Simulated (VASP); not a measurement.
# MoSeS (l.b) in VASP: single point with LDA

Aim: the single point of MoSeS (l.b) with LDA.

Program: VASP 6.6.1. These are calculated values, not measurements. Logs are shortened: lines on timing, memory, paths and dates and some standing lists are left out, and cuts for length are marked.

## (1) The cell of the first run

The cell holds a slab with vacuum, 3 atoms: a = 3.214 Å, b = 3.214 Å, c = 24.560 Å, α = 90.00°, β = 90.00°, γ = 120.00°.

## (2) Single point, LDA

The input, INCAR:

```
SYSTEM = MoSeS
ALGO     = Normal         ! electronic algorithm
DIPOL    = 0.5 0.5 0.628
EDIFF    = 1E-6           ! SCF threshold, eV
ENCUT    = 400            ! plane-wave cutoff, eV
GGA_COMPAT= .False.      
IDIPOL   = 3            
ISIF     = 2              ! what is computed and relaxed
ISMEAR   = 0              ! smearing method
LASPH    = .True.         ! aspherical terms in the spheres
LCHARG   = .False.        ! write CHGCAR
LDIPOL   = .True.       
LREAL    = .False.        ! projectors in reciprocal space
LWAVE    = .False.        ! write WAVECAR
NBANDS   = 20             ! bands
NELM     = 120            ! most SCF steps
NELMDL   = -8           
PREC     = Accurate       ! precision mode
SIGMA    = 0.04           ! smearing width, eV
```

The input, KPOINTS:

```
k-points
0
Gamma
  12 12 1
  0 0 0
```

The input, POSCAR:

```
MoSeS
1.0
    3.2142827737      0.0000000000      0.0000000000
   -1.6071413868      2.7836505370      0.0000000000
    0.0000000000      0.0000000000     24.5600000000
S Mo Se
1 1 1
Direct
    0.3333333333      0.6666666667      0.5640554358
    0.6666666667      0.3333333333      0.6255647120
    0.3333333333      0.6666666667      0.6938603316
```

Potentials or basis: VASP PAW LDA potentials, release 64 (S, Mo_sv, Se).

Run with:

```console
$ cat potpaw_LDA.64/S/POTCAR potpaw_LDA.64/Mo_sv/POTCAR potpaw_LDA.64/Se/POTCAR > POTCAR
$ mpirun -np 1 vasp_std > vasp.out
```

OUTCAR:

```text
SYSTEM = MoSeS
   EDIFF = 1E-6
   ENCUT = 400
   ISIF = 2
   ISMEAR = 0
   LASPH = .True.
   LREAL = .False.
   NELM = 120
   NELMDL = -8
   PREC = Accurate

 ion  position               nearest neighbor table
   1  0.333  0.667  0.564-   2 2.39   2 2.39   2 2.39
   2  0.667  0.333  0.626-   1 2.39   1 2.39   1 2.39   3 2.50   3 2.50   3 2.50
   3  0.333  0.667  0.694-   2 2.50   2 2.50   2 2.50

  LATTYP: Found a hexagonal cell.
 ALAT       =     3.2142827737
 C/A-ratio  =     7.6408958792

  Lattice vectors:

 A1 = (   3.2142827737,   0.0000000000,   0.0000000000)
 A2 = (  -1.6071413868,   2.7836505370,   0.0000000000)
 A3 = (   0.0000000000,   0.0000000000,  24.5600000000)

Analysis of symmetry for initial positions (statically):
=====================================================================
 Subroutine PRICEL returns:
 Original cell was already a primitive cell.

 Routine SETGRP: Setting up the symmetry group for a
 hexagonal supercell.

 Subroutine GETGRP returns: Found  6 space group operations
 (whereof  6 operations were pure point group operations)
 out of a pool of 24 trial point group operations.

The static configuration has the point symmetry C_3v.

Analysis of symmetry for dynamics (positions and initial velocities):
=====================================================================
 Subroutine PRICEL returns:
 Original cell was already a primitive cell.

 Routine SETGRP: Setting up the symmetry group for a
 hexagonal supercell.

 Subroutine GETGRP returns: Found  6 space group operations
 (whereof  6 operations were pure point group operations)
 out of a pool of 24 trial point group operations.

The dynamic configuration has the point symmetry C_3v.

 Subroutine INISYM returns: Found  6 space group operations
 (whereof  6 operations are pure point group operations),
 and found     1 'primitive' translations

----------------------------------------------------------------------------------------

                                     Primitive cell

  volume of cell :     219.7491

  direct lattice vectors                    reciprocal lattice vectors
     3.214282774  0.000000000  0.000000000     0.311111396  0.179620248  0.000000000
    -1.607141387  2.783650537  0.000000000     0.000000000  0.359240496  0.000000000
     0.000000000  0.000000000 24.560000000     0.000000000  0.000000000  0.040716612

  length of vectors
     3.214282774  3.214282774 24.560000000     0.359240496  0.359240496  0.040716612

  position of ions in fractional coordinates (direct lattice)
     0.333333333  0.666666667  0.564055436
     0.666666667  0.333333333  0.625564712
     0.333333333  0.666666667  0.693860332

  ion indices of the primitive-cell ions
   primitive index   ion index
                 1           1
                 2           2
                 3           3

----------------------------------------------------------------------------------------

 KPOINTS: k-points

Automatic generation of k-mesh.
 Grid dimensions read from file:
 generate k-points for:   12   12    1

 Generating k-lattice:

  Cartesian coordinates                     Fractional coordinates (reciprocal lattice)
     0.025925950  0.014968354  0.000000000     0.083333333  0.000000000  0.000000000
     0.000000000  0.029936708  0.000000000     0.000000000  0.083333333  0.000000000
     0.000000000  0.000000000  0.040716612     0.000000000  0.000000000  1.000000000

  Length of vectors
     0.029936708  0.029936708  0.040716612

  Shift w.r.t. Gamma in fractional coordinates (k-lattice)
     0.000000000  0.000000000  0.000000000

 Subroutine IBZKPT returns following result:
 ===========================================

 Found     19 irreducible k-points:

 Following reciprocal coordinates:
            Coordinates               Weight
  0.000000  0.000000  0.000000      1.000000
  0.083333  0.000000  0.000000      6.000000
  0.166667  0.000000  0.000000      6.000000
  0.250000  0.000000  0.000000      6.000000
  0.333333  0.000000  0.000000      6.000000
  0.416667  0.000000  0.000000      6.000000
[... 11 lines left out ...]
  0.333333  0.250000  0.000000     12.000000
  0.333333  0.333333  0.000000      2.000000
   k-points           NKPTS =     19   k-points in BZ     NKDIM =     19   number of bands    NBANDS=     20
   number of dos      NEDOS =    301   number of ions     NIONS =      3
   total plane-waves  NPLWV =  92160
   dimension x,y,z NGX =    24 NGY =   24 NGZ =  160
   dimension x,y,z NGXF=    48 NGYF=   48 NGZF=  320
   ions per type =               1   1   1
   NGX,Y,Z   is equivalent  to a cutoff of  12.41, 12.41, 10.83 a.u.
   NGXF,Y,Z  is equivalent  to a cutoff of  24.83, 24.83, 21.66 a.u.
 SYSTEM =  MoSeS
   PREC   = accura    normal or accurate (medium, high low for compatibility)
   ISTART =      0    job   : 0-new  1-cont  2-samecut
   ICHARG =      2    charge: 1-file 2-atom 10-const
   ISPIN  =      1    spin polarized calculation?
   LNONCOLLINEAR =      F non collinear calculations
   LSORBIT =      F    spin-orbit coupling
   LASPH  =      T    aspherical Exc in radial PAW
   ENCUT  =  400.0 eV  29.40 Ry    5.42 a.u.   5.24  5.24 40.05*2*pi/ulx,y,z
   NELM   =    120;   NELMIN=  2; NELMDL= -8     # of ELM steps
   EDIFF  = 0.1E-05   stopping-criterion for ELM
   LREAL  =      F    real-space projection
   EDIFFG = 0.1E-04   stopping-criterion for IOM
   NSW    =      0    number of steps for IOM
   IBRION =     -1    ionic relax: 0-MD 1-quasi-New 2-CG
   NFREE  =      0    steps in history (QN), initial steepest desc. (CG)
   ISIF   =      2    stress and relaxation
   ISYM   =      2    0-nonsym 1-usesym 2-fastsym
   POTIM  = 0.5000    time-step for ionic-motion
   TEBEG  =    0.0;   TEEND  =   0.0 temperature during run
   PSTRESS=    0.0 pullay stress
   NELECT =      26.0000    total number of electrons
   NUPDOWN=      -1.0000    fix difference up-down
   EMIN   =  10.00;   EMAX   =-10.00  energy-range for DOS
   EFERMI =   0.00;   METHOD = LEGACY
   ISMEAR =     0;   SIGMA  =   0.04  broadening in eV -4-tet -1-fermi 0-gaus
   EFERMI_NEDOS =   21; number of points for ismear=-14 and -15
   IALGO  =     38    algorithm
   IMIX   =      4    mixing-type and parameters
     AMIX     =   0.40;   BMIX     =  1.00
     AMIX_MAG =   1.60;   BMIX_MAG =  1.00
  volume/ion in A,a.u.               =      73.25       494.31
  Fermi-wavevector in a.u.,A,eV,Ry     =   0.803693  1.518760  8.788310  0.645923
  Thomas-Fermi vector in A             =   1.911609
   LORBIT       =      0    0 simple, 1 ext, 2 COOP (PROOUT), +10 PAW based schemes
   GGA     = CA    functional components
   LHFCALC =     F    Hartree Fock is set to
   AEXX    =    0.0000 exact exchange contribution
   IVDW    =     0    specifies the selected vdW correction
   LEPSILON=     F    determine dielectric tensor
   LRPA    =     F    only Hartree local field effects (RPA)
 non-spin polarized calculation
 Gauss-broadening in eV      SIGMA  =   0.04
  energy-cutoff  :      400.00
  volume of cell :      219.75
 maximum number of plane-waves:      4028
 NGX is ok and might be reduce to    24
   NGX = 11   NGY = 11   NGZ = 81

 dipolmoment           0.000000      0.000000      0.000017 electrons x Angstroem

 number of electron      25.9999997 magnetization

 dipolmoment           0.000000      0.000000     -0.033927 electrons x Angstroem

 Free energy of the ion-electron system (eV)
  ---------------------------------------------------
  ext. energy  EPLUGINS =         0.00000000
  ---------------------------------------------------
  free energy    TOTEN  =       -23.40418301 eV

  energy without entropy =      -23.40418301  energy(sigma->0) =      -23.40418301

 E-fermi :  -2.3941     XC(G=0):  -3.2662

 val. band max:       -2.7480976296   @ k =   0.0000   0.0000   0.0000
 cond. band min:      -1.1224780717   @ k =   0.3333   0.3333   0.0000
 fundamental gap:      1.6256195579
 Fermi energy:        -2.3941068178

 k-point     1 :       0.0000    0.0000    0.0000
  band No.  band energies     occupation
      1     -63.1463      2.00000
      2     -37.5251      2.00000
      3     -37.2925      2.00000
      4     -37.2925      2.00000
      5     -17.0850      2.00000
      6     -15.6494      2.00000
[... 12 lines left out ...]
     19       3.0292      0.00000
     20       3.1726      0.00000

 k-point     2 :       0.0833    0.0000    0.0000
  band No.  band energies     occupation
      1     -63.1440      2.00000
      2     -37.5202      2.00000
      3     -37.3167      2.00000
      4     -37.2979      2.00000
      5     -16.9824      2.00000
      6     -15.6004      2.00000
[... 12 lines left out ...]
     19       3.2138      0.00000
     20       3.3302      0.00000

 k-point     3 :       0.1667    0.0000    0.0000
  band No.  band energies     occupation
      1     -63.1377      2.00000
      2     -37.5068      2.00000
      3     -37.3819      2.00000
      4     -37.3129      2.00000
      5     -16.6893      2.00000
      6     -15.4611      2.00000
[... 12 lines left out ...]
     19       3.6114      0.00000
     20       3.7473      0.00000

 k-point     4 :       0.2500    0.0000    0.0000
  band No.  band energies     occupation
      1     -63.1290      2.00000
      2     -37.4885      2.00000
      3     -37.4696      2.00000
      4     -37.3332      2.00000
      5     -16.2519      2.00000
      6     -15.2555      2.00000
[... 314 lines left out ...]
 k-point    18 :       0.3333    0.2500    0.0000
  band No.  band energies     occupation
      1     -63.1085      2.00000
      2     -37.5822      2.00000
      3     -37.4741      2.00000
      4     -37.4452      2.00000
      5     -14.9861      2.00000
      6     -14.6235      2.00000
[... 12 lines left out ...]
     19       5.1994      0.00000
     20       6.2750      0.00000

 k-point    19 :       0.3333    0.3333    0.0000
  band No.  band energies     occupation
      1     -63.1074      2.00000
      2     -37.5569      2.00000
      3     -37.5141      2.00000
      4     -37.4428      2.00000
      5     -14.9075      2.00000
      6     -14.5737      2.00000
[... 12 lines left out ...]
     19       4.4545      0.00000
     20       6.6203      0.00000

------------------------ aborting loop because EDIFF is reached ----------------------------------------

 vacuum level on the upper side and lower side of the slab       (xc-potential included)        -0.347         0.323

  FORCE on cell =-STRESS in cart. coord.  units (eV):
  Direction    XX          YY          ZZ          XY          YZ          ZX
  --------------------------------------------------------------------------------------
  -------------------------------------------------------------------------------------
  Total       -0.9024008     -0.9024008     -0.0150521     -0.0000000      0.0000000      0.0000000
  in kB       -6.5793484     -6.5793484     -0.1097439     -0.0000000      0.0000000      0.0000000
  external PRESSURE =      -4.4228136 kB  Pullay stress =       0.0000000 kB

 VOLUME and BASIS-vectors are now :
 -----------------------------------------------------------------------------
  energy-cutoff  :      400.00
  volume of cell :      219.75
      direct lattice vectors                 reciprocal lattice vectors
     3.214282774  0.000000000  0.000000000     0.311111396  0.179620248  0.000000000
    -1.607141387  2.783650537  0.000000000     0.000000000  0.359240496  0.000000000
     0.000000000  0.000000000 24.560000000     0.000000000  0.000000000  0.040716612

 POSITION                                       TOTAL-FORCE (eV/Angst)
 -----------------------------------------------------------------------------------
     -0.00000      1.85577     13.85320        -0.000000      0.000000      0.036642
      1.60714      0.92788     15.36387        -0.000000      0.000000     -0.117160
     -0.00000      1.85577     17.04121         0.000000     -0.000000      0.080519
 -----------------------------------------------------------------------------------
    total drift:                               -0.000000      0.000000     -0.000270

  FREE ENERGIE OF THE ION-ELECTRON SYSTEM (eV)
  ---------------------------------------------------
  free  energy   TOTEN  =       -23.4041830058 eV

  energy  without entropy=      -23.4041830058  energy(sigma->0) =      -23.40418301

 vacuum level on the upper side and lower side of the slab         2.775         3.469
```

Wall time 2.9 min (1 thread of Intel Xeon 8259CL, shared host); peak memory 0.26 GiB.

What came out:

```
Free energy            : -23.4042 eV
Largest force          : 0.117 eV/Å
Band gap on the k mesh : 1.63 eV, indirect (least direct gap 1.64 eV)
```

Forces in eV/Å, atoms in the order of the input:
```
S    0.000  0.000  0.037
Mo   0.000  0.000 -0.117
Se   0.000  0.000  0.081
```
